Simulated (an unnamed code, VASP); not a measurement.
# One calculation of Bi, two programs

INCAR

```
PREC = Accurate
ENCUT = 520
EDIFF = 1E-6
ISMEAR = 0
SIGMA = 0.15
LREAL = False
LASPH = True
NELM = 100
ALGO = Fast
ISIF = 2
LWAVE = False
LCHARG = True
GGA = PS
LELF = True
LVHAR = True
NBANDS = 22
```

The input KPOINTS:

```
regular mesh
0
Gamma
  12 12 12
```

The input POSCAR:

```
Bi
1.0
    2.2048096880      1.2729474669      3.8353800000
   -2.2048096880      1.2729474669      3.8353800000
    0.0000000000     -2.5458949338      3.8353800000
Bi
2
Direct
    0.2338900000      0.2338900000      0.2338900000
    0.7661100000      0.7661100000      0.7661100000
```

Input for the unnamed code:

```yaml
crystal:
  lattice:
    - [2.204809688, 1.2729474669, 3.83538]
    - [-2.204809688, 1.2729474669, 3.83538]
    - [0.0, -2.5458949338, 3.83538]
  atoms:
    - { symbol: Bi, position: [0.23389, 0.23389, 0.23389] }
    - { symbol: Bi, position: [0.76611, 0.76611, 0.76611] }
basis:
  ecutwfc: 420
kpoints:
  mp_grid: { grid: [12, 12, 12] }
hamiltonian:
  xc: pbesol
scf:
  occupations: { method: gaussian, width: 0.15 }
output:
  forces: true
  stress: true
  eigenvalues: true
```

Change from the starting cell: strain -0.030 along x and y, -0.030 along z, atoms carried along.

Alike in both runs: task single point; functional PBEsol; k mesh 12 × 12 × 12; occupations gaussian, width 0.15 eV; no spin polarisation.

```csv
,VASP,unnamed code
version,VASP 6.6.1,unnamed code
potentials or method,"VASP PAW PBE potentials, release 64 (Bi_d)","scalar-relativistic, plane waves, PAW"
plane-wave cutoff (eV),520,420
valence electrons in the cell,30,30
```

The unnamed code gave:

```
gap on the k mesh at the Fermi level (eV)                     : none
pressure (GPa)                                                : 4.6
traceless stress, the component that is largest in VASP (GPa) : -0.49
rms of the force components (eV/Å)                            : 0.339
```

Task: Estimate VASP's values.

Result: gap on the k mesh at the Fermi level (eV): none; pressure (GPa): 4.6; traceless stress, the component that is largest in VASP (GPa): -0.49; rms of the force components (eV/Å): 0.344.

VASP's potentials were made for PBE, not for PBEsol. Atom by atom the forces differ by 0.005 eV/Å (rms over components). A gap of «none» marks a metal or a gap that the smearing closes. The functional is the same, so the differences come from potentials, cutoffs and numerics.

Spin-orbit coupling is off throughout.

Time and hardware:

- unnamed code: 12 s of wall time on 1 thread of an Arm Neoverse V1, started by `dft run input.yaml --threads 1 --pin off --max-ram 2560MiB --backend cpu --events-out ev --progress --plain --runs-dir out`.

Each time is that of a single run on a host shared with other jobs, which can slow it. A run may also have computed things that aren't shown. The unnamed code was a development build. These times show the scale of the cost.
